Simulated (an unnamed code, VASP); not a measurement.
**Pb2Se in VASP and in the unnamed code**

```
Pb Se
1.0
     3.89266    0.00000    0.00000
    -1.94633    3.37114    0.00000
     0.00000    0.00000   13.52199
Pb Se
4 2
Direct
  0.33333 0.66667 0.60013
  0.66667 0.33333 0.10013
  0.33333 0.66667 0.89987
  0.66667 0.33333 0.39987
  0.33333 0.66667 0.25000
  0.66667 0.33333 0.75000
```

Alike in both runs: functional r2SCAN; k mesh 12 × 12 × 4; occupations gaussian, width 0.1 eV; no spin polarisation.

The unnamed code relaxed the structure, and its values are those at the end. VASP's run is a single point on that final structure, the one shown.

|  | VASP | unnamed code |
| --- | --- | --- |
| version | VASP 6.6.1 | unnamed code |
| potentials or method | VASP PAW PBE potentials, release 64 (Pb_d, Se) | scalar-relativistic, plane waves, PAW |
| plane-wave cutoff (eV) | 520 | 500 |
| valence electrons in the cell | 68 | 88 |

The unnamed code gave:

- gap on the k mesh at the Fermi level (eV): none
- pressure (GPa): 0.0
- rms of the force components (eV/Å): 0.000

What did VASP give for the same quantities?

gap on the k mesh at the Fermi level (eV): none; pressure (GPa): 0.0; rms of the force components (eV/Å): 0.003.

VASP's potentials were made for PBE, not for r2SCAN. A gap of «none» marks a metal or a gap that the smearing closes. The functional is the same, so the differences come from potentials, cutoffs and numerics. VASP's potentials hold 68 valence electrons a cell and the unnamed code's 88, so a difference there can come from the potentials and not from the codes.

Neither program's run includes spin-orbit coupling.

Time and hardware:

- unnamed code: 5.8 min of wall time on 1 thread of an Arm Neoverse V1, started by `dft run input.yaml --threads 1 --pin off --max-ram 2560MiB --backend cpu --events-out ev --progress --plain --runs-dir out`.

Each run was timed once on a shared host, so it is rough. The unnamed code's time covers its whole relaxation, of 5 steps. The unnamed code was a development build. These times show the scale of the cost.
